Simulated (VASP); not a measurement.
# WS2 in VASP: single point with PBEsol+D4

Aim: the single point of WS2 with PBEsol+D4.

Everything below comes from runs of VASP 6.6.1. Logs are shortened: lines on timing, memory, paths and dates and some standing lists are left out, and cuts for length are marked.

### 1 The cell of the first run

The cell holds a sheet with vacuum, 3 atoms: a = 3.131 Å, b = 3.131 Å, c = 30.080 Å, α = 90.00°, β = 90.00°, γ = 120.00°.

### 2 Single point, PBEsol+D4

Contents of INCAR:

```
PREC     = Accurate       # precision mode
ENCUT    = 400            # plane-wave cutoff, eV
EDIFF    = 1E-6           # SCF threshold, eV
ISMEAR   = 0              # smearing method
SIGMA    = 0.03           # smearing width, eV
LREAL    = False          # projectors in reciprocal space
LASPH    = True           # aspherical terms in the spheres
NELM     = 120            # most SCF steps
ALGO     = Normal         # electronic algorithm
ISIF     = 2              # what is computed and relaxed
LWAVE    = False          # write WAVECAR
LCHARG   = False          # write CHGCAR
LDIPOL   = True         
IDIPOL   = 3            
DIPOL    = 0.5 0.5 0.285
GGA      = PS             # functional
IVDW     = 13             # dispersion correction
NBANDS   = 20             # bands
GGA_COMPAT= False        
NELMDL   = -8
```

Contents of KPOINTS:

```
regular mesh
0
Gamma
  12 12 1
```

Contents of POSCAR:

```
WS2
1.0
    3.1307379216      0.0000000000      0.0000000000
   -1.5653689608      2.7112985727      0.0000000000
    0.0000000000      0.0000000000     30.0800000023
S W
2 1
Direct
    0.6666666667      0.3333333333      0.2326980164
    0.6666666667      0.3333333333      0.3371158133
    0.3333333333      0.6666666667      0.2849069149
```

Potentials or basis: VASP PAW PBE potentials, release 64 (S, W_sv).

The run is started by

```console
$ cat potpaw_PBE.64/S/POTCAR potpaw_PBE.64/W_sv/POTCAR > POTCAR
$ mpirun -np 1 vasp_std > vasp.out
```

OUTCAR:

```text
PREC = Accurate
   ENCUT = 400
   EDIFF = 1E-6
   ISMEAR = 0
   LREAL = False
   LASPH = True
   NELM = 120
   ISIF = 2
   GGA = PS
   IVDW = 13
   NELMDL = -8

 ion  position               nearest neighbor table
   1  0.667  0.333  0.233-   3 2.39   3 2.39   3 2.39
   2  0.667  0.333  0.337-   3 2.39   3 2.39   3 2.39
   3  0.333  0.667  0.285-   2 2.39   2 2.39   2 2.39   1 2.39   1 2.39   1 2.39

  LATTYP: Found a hexagonal cell.
 ALAT       =     3.1307379216
 C/A-ratio  =     9.6079584927

  Lattice vectors:

 A1 = (   3.1307379216,   0.0000000000,   0.0000000000)
 A2 = (  -1.5653689608,   2.7112985727,   0.0000000000)
 A3 = (   0.0000000000,   0.0000000000,  30.0800000023)

Analysis of symmetry for initial positions (statically):
=====================================================================
 Subroutine PRICEL returns:
 Original cell was already a primitive cell.

 Routine SETGRP: Setting up the symmetry group for a
 hexagonal supercell.

 Subroutine GETGRP returns: Found 12 space group operations
 (whereof  6 operations were pure point group operations)
 out of a pool of 24 trial point group operations.

The static configuration has the point symmetry C_3v.
 The point group associated with its full space group is D_3h.

Analysis of symmetry for dynamics (positions and initial velocities):
=====================================================================
 Subroutine PRICEL returns:
 Original cell was already a primitive cell.

 Routine SETGRP: Setting up the symmetry group for a
 hexagonal supercell.

 Subroutine GETGRP returns: Found 12 space group operations
 (whereof  6 operations were pure point group operations)
 out of a pool of 24 trial point group operations.

The dynamic configuration has the point symmetry C_3v.
 The point group associated with its full space group is D_3h.

 Subroutine INISYM returns: Found 12 space group operations
 (whereof  6 operations are pure point group operations),
 and found     1 'primitive' translations

----------------------------------------------------------------------------------------

                                     Primitive cell

  volume of cell :     255.3300

  direct lattice vectors                    reciprocal lattice vectors
     3.130737922  0.000000000  0.000000000     0.319413514  0.184413478  0.000000000
    -1.565368961  2.711298573  0.000000000     0.000000000  0.368826956  0.000000000
     0.000000000  0.000000000 30.080000002     0.000000000  0.000000000  0.033244681

  length of vectors
     3.130737922  3.130737922 30.080000002     0.368826956  0.368826956  0.033244681

  position of ions in fractional coordinates (direct lattice)
     0.666666667  0.333333333  0.232698016
     0.666666667  0.333333333  0.337115813
     0.333333333  0.666666667  0.284906915

  ion indices of the primitive-cell ions
   primitive index   ion index
                 1           1
                 2           2
                 3           3

----------------------------------------------------------------------------------------

 KPOINTS: regular mesh

Automatic generation of k-mesh.
 Grid dimensions read from file:
 generate k-points for:   12   12    1

 Generating k-lattice:

  Cartesian coordinates                     Fractional coordinates (reciprocal lattice)
     0.026617793  0.015367790  0.000000000     0.083333333  0.000000000  0.000000000
     0.000000000  0.030735580  0.000000000     0.000000000  0.083333333  0.000000000
     0.000000000  0.000000000  0.033244681     0.000000000  0.000000000  1.000000000

  Length of vectors
     0.030735580  0.030735580  0.033244681

  Shift w.r.t. Gamma in fractional coordinates (k-lattice)
     0.000000000  0.000000000  0.000000000

 Subroutine IBZKPT returns following result:
 ===========================================

 Found     19 irreducible k-points:

 Following reciprocal coordinates:
            Coordinates               Weight
  0.000000  0.000000  0.000000      1.000000
  0.083333  0.000000  0.000000      6.000000
  0.166667  0.000000  0.000000      6.000000
  0.250000  0.000000  0.000000      6.000000
  0.333333  0.000000  0.000000      6.000000
  0.416667 -0.000000  0.000000      6.000000
[... 11 lines left out ...]
  0.333333  0.250000  0.000000     12.000000
  0.333333  0.333333  0.000000      2.000000
   k-points           NKPTS =     19   k-points in BZ     NKDIM =     19   number of bands    NBANDS=     20
   number of dos      NEDOS =    301   number of ions     NIONS =      3
   total plane-waves  NPLWV =  78400
   dimension x,y,z NGX =    20 NGY =   20 NGZ =  196
   dimension x,y,z NGXF=    40 NGYF=   40 NGZF=  392
   ions per type =               2   1
   NGX,Y,Z   is equivalent  to a cutoff of  10.62, 10.62, 10.83 a.u.
   NGXF,Y,Z  is equivalent  to a cutoff of  21.24, 21.24, 21.67 a.u.
 SYSTEM =  unknown system
   PREC   = accura    normal or accurate (medium, high low for compatibility)
   ISTART =      0    job   : 0-new  1-cont  2-samecut
   ICHARG =      2    charge: 1-file 2-atom 10-const
   ISPIN  =      1    spin polarized calculation?
   LNONCOLLINEAR =      F non collinear calculations
   LSORBIT =      F    spin-orbit coupling
   LASPH  =      T    aspherical Exc in radial PAW
   ENCUT  =  400.0 eV  29.40 Ry    5.42 a.u.   5.11  5.11 49.05*2*pi/ulx,y,z
   NELM   =    120;   NELMIN=  2; NELMDL= -8     # of ELM steps
   EDIFF  = 0.1E-05   stopping-criterion for ELM
   LREAL  =      F    real-space projection
   EDIFFG = 0.1E-04   stopping-criterion for IOM
   NSW    =      0    number of steps for IOM
   IBRION =     -1    ionic relax: 0-MD 1-quasi-New 2-CG
   NFREE  =      0    steps in history (QN), initial steepest desc. (CG)
   ISIF   =      2    stress and relaxation
   ISYM   =      2    0-nonsym 1-usesym 2-fastsym
   POTIM  = 0.5000    time-step for ionic-motion
   TEBEG  =    0.0;   TEEND  =   0.0 temperature during run
   PSTRESS=    0.0 pullay stress
   NELECT =      26.0000    total number of electrons
   NUPDOWN=      -1.0000    fix difference up-down
   EMIN   =  10.00;   EMAX   =-10.00  energy-range for DOS
   EFERMI =   0.00;   METHOD = LEGACY
   ISMEAR =     0;   SIGMA  =   0.03  broadening in eV -4-tet -1-fermi 0-gaus
   EFERMI_NEDOS =   21; number of points for ismear=-14 and -15
   IALGO  =     38    algorithm
   IMIX   =      4    mixing-type and parameters
     AMIX     =   0.40;   BMIX     =  1.00
     AMIX_MAG =   1.60;   BMIX_MAG =  1.00
  volume/ion in A,a.u.               =      85.11       574.35
  Fermi-wavevector in a.u.,A,eV,Ry     =   0.764479  1.444655  7.951619  0.584427
  Thomas-Fermi vector in A             =   1.864389
   LORBIT       =      0    0 simple, 1 ext, 2 COOP (PROOUT), +10 PAW based schemes
   GGA     = PS    functional components
   LHFCALC =     F    Hartree Fock is set to
   AEXX    =    0.0000 exact exchange contribution
   IVDW    =    13    specifies the selected vdW correction
   LEPSILON=     F    determine dielectric tensor
   LRPA    =     F    only Hartree local field effects (RPA)
 non-spin polarized calculation
 Gauss-broadening in eV      SIGMA  =   0.03
  energy-cutoff  :      400.00
  volume of cell :      255.33
 maximum number of plane-waves:      4669
   NGX = 11   NGY = 11   NGZ = 99

 dipolmoment           0.000000      0.000000     -0.000027 electrons x Angstroem

 number of electron      26.0000004 magnetization

 dipolmoment           0.000000      0.000000      0.000005 electrons x Angstroem

 Free energy of the ion-electron system (eV)
  ---------------------------------------------------
  ext. energy  EPLUGINS =         0.00000000
  ---------------------------------------------------
  free energy    TOTEN  =       -25.24462699 eV

  energy without entropy =      -25.24462699  energy(sigma->0) =      -25.24462699

 E-fermi :  -2.9115     XC(G=0):  -2.6307

 val. band max:       -3.0970738598   @ k =   0.3333   0.3333   0.0000
 cond. band min:      -1.0950799046   @ k =   0.1667   0.1667   0.0000
 fundamental gap:      2.0019939552
 Fermi energy:        -2.9114846593

 k-point     1 :       0.0000    0.0000    0.0000
  band No.  band energies     occupation
      1     -76.9842      2.00000
      2     -41.2751      2.00000
      3     -41.0624      2.00000
      4     -41.0624      2.00000
      5     -18.0436      2.00000
      6     -16.3487      2.00000
[... 12 lines left out ...]
     19       2.2890      0.00000
     20       2.5665      0.00000

 k-point     2 :       0.0833    0.0000    0.0000
  band No.  band energies     occupation
      1     -76.9827      2.00000
      2     -41.2701      2.00000
      3     -41.0899      2.00000
      4     -41.0687      2.00000
      5     -17.9202      2.00000
      6     -16.3027      2.00000
[... 12 lines left out ...]
     19       2.4319      0.00000
     20       2.7778      0.00000

 k-point     3 :       0.1667    0.0000    0.0000
  band No.  band energies     occupation
      1     -76.9788      2.00000
      2     -41.2565      2.00000
      3     -41.1645      2.00000
      4     -41.0860      2.00000
      5     -17.5681      2.00000
      6     -16.1719      2.00000
[... 12 lines left out ...]
     19       2.8480      0.00000
     20       3.2213      0.00000

 k-point     4 :       0.2500    0.0000    0.0000
  band No.  band energies     occupation
      1     -76.9734      2.00000
      2     -41.2649      2.00000
      3     -41.2378      2.00000
      4     -41.1096      2.00000
      5     -17.0430      2.00000
      6     -15.9789      2.00000
[... 314 lines left out ...]
 k-point    18 :       0.3333    0.2500    0.0000
  band No.  band energies     occupation
      1     -76.9608      2.00000
      2     -41.3922      2.00000
      3     -41.2727      2.00000
      4     -41.1933      2.00000
      5     -15.4686      2.00000
      6     -15.3815      2.00000
[... 12 lines left out ...]
     19       4.7645      0.00000
     20       6.1023      0.00000

 k-point    19 :       0.3333    0.3333    0.0000
  band No.  band energies     occupation
      1     -76.9600      2.00000
      2     -41.3603      2.00000
      3     -41.3214      2.00000
      4     -41.1908      2.00000
      5     -15.3638      2.00000
      6     -15.3331      2.00000
[... 12 lines left out ...]
     19       4.1461      0.00000
     20       6.2826      0.00000

------------------------ aborting loop because EDIFF is reached ----------------------------------------

 vacuum level on the upper side and lower side of the slab       (xc-potential included)        -0.007        -0.007

  DFT-D4 for vdW energy calculation

  Edisp (eV):   -0.52481

  FORCE on cell =-STRESS in cart. coord.  units (eV):
  Direction    XX          YY          ZZ          XY          YZ          ZX
  --------------------------------------------------------------------------------------
  -------------------------------------------------------------------------------------
  Total       0.03402     0.03402     0.03554     0.00000    -0.00000     0.00000
  in kB       0.21344     0.21344     0.22301     0.00000    -0.00000     0.00000
  external pressure =        0.22 kB  Pullay stress =        0.00 kB

 VOLUME and BASIS-vectors are now :
 -----------------------------------------------------------------------------
  energy-cutoff  :      400.00
  volume of cell :      255.33
      direct lattice vectors                 reciprocal lattice vectors
     3.130737922  0.000000000  0.000000000     0.319413514  0.184413478  0.000000000
    -1.565368961  2.711298573  0.000000000     0.000000000  0.368826956  0.000000000
     0.000000000  0.000000000 30.080000002     0.000000000  0.000000000  0.033244681

 POSITION                                       TOTAL-FORCE (eV/Angst)
 -----------------------------------------------------------------------------------
      1.56537      0.90377      6.99956        -0.000000     -0.000000     -0.016780
      1.56537      0.90377     10.14044        -0.000000      0.000000      0.016780
     -0.00000      1.80753      8.57000         0.000000      0.000000      0.000000
 -----------------------------------------------------------------------------------
    total drift:                                0.000000     -0.000000      0.000240

  FREE ENERGIE OF THE ION-ELECTRON SYSTEM (eV)
  ---------------------------------------------------
  free  energy   TOTEN  =       -25.7694355805 eV

  energy  without entropy=      -25.7694355805  energy(sigma->0) =      -25.76943558

 vacuum level on the upper side and lower side of the slab         2.583         2.583
```

Run time: 98 s. Hardware: 1 thread of Intel Xeon (Emerald Rapids), shared host; peak memory 0.28 GiB.

Results:

```yaml
Free_energy: -25.7694 eV
Largest_force: 0.017 eV/Å
Band_gap_on_the_k_mesh: 2.00 eV (least direct gap 2.01 eV)
Dispersion_energy_per_atom: -0.175 eV
```

Forces in eV/Å, atoms in the order of the input:
```
S    0.000  0.000 -0.017
S    0.000  0.000  0.017
W    0.000  0.000  0.000
```

Caveat: the PAW data sets were made with another functional, which shifts forces and pressure a little; spin-orbit coupling is left out, which moves the levels of the heavy elements.
